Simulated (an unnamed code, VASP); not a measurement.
TiO2 in VASP and in the unnamed code

```xyz
6
Lattice="4.5969 0.0000 0.0000 0.0000 4.5969 0.0000 0.0000 0.0000 2.9535" Properties=species:S:1:pos:R:3 pbc="T T T"
Ti    0.0000    0.0000    0.0000
Ti    2.2985    2.2985    1.4768
O     1.4004    1.4004    0.0000
O     0.8981    3.6988    1.4768
O     3.1966    3.1966    0.0000
O     3.6988    0.8981    1.4768
```

Alike in both runs: functional r2SCAN; k mesh 6 × 6 × 10; occupations gaussian, width 0.02 eV; no spin polarisation.

The unnamed code relaxed the structure, and its values are those at the end. VASP's run is a single point on that final structure, the one shown.

|  | VASP | unnamed code |
| --- | --- | --- |
| version | VASP 6.6.1 | unnamed code |
| potentials or method | VASP PAW PBE potentials, release 64 (Ti_sv, O) | scalar-relativistic, plane waves, PAW |
| plane-wave cutoff (eV) | 660 | 500 |
| valence electrons in the cell | 48 | 48 |

The unnamed code gave:

```
gap on the k mesh at the Fermi level (eV) : 2.22
least direct gap on the mesh (eV)         : 2.22
pressure (GPa)                            : 0.0
rms of the force components (eV/Å)        : 0.001
```

Task: What did VASP give for the same quantities?

Result: gap on the k mesh at the Fermi level (eV): 2.23; least direct gap on the mesh (eV): 2.23; pressure (GPa): 1.0; rms of the force components (eV/Å): 0.015.

VASP's potentials were made for PBE, not for r2SCAN. With one functional, cell and mesh, what is left measures potentials, basis and numerics.

Time and hardware:

- unnamed code: 9.3 s of wall time on 4 threads of an Intel Xeon 6975P-C (Granite Rapids), started by `dft run input.yaml --threads 4 --pin off --max-ram 12288MiB --backend cpu --events-out ev --progress --plain --runs-dir out`.

Each run was timed once on a shared host, so it is rough. The unnamed code's time covers its whole relaxation, of 5 steps. The unnamed code was a development build. These times show the scale of the cost.
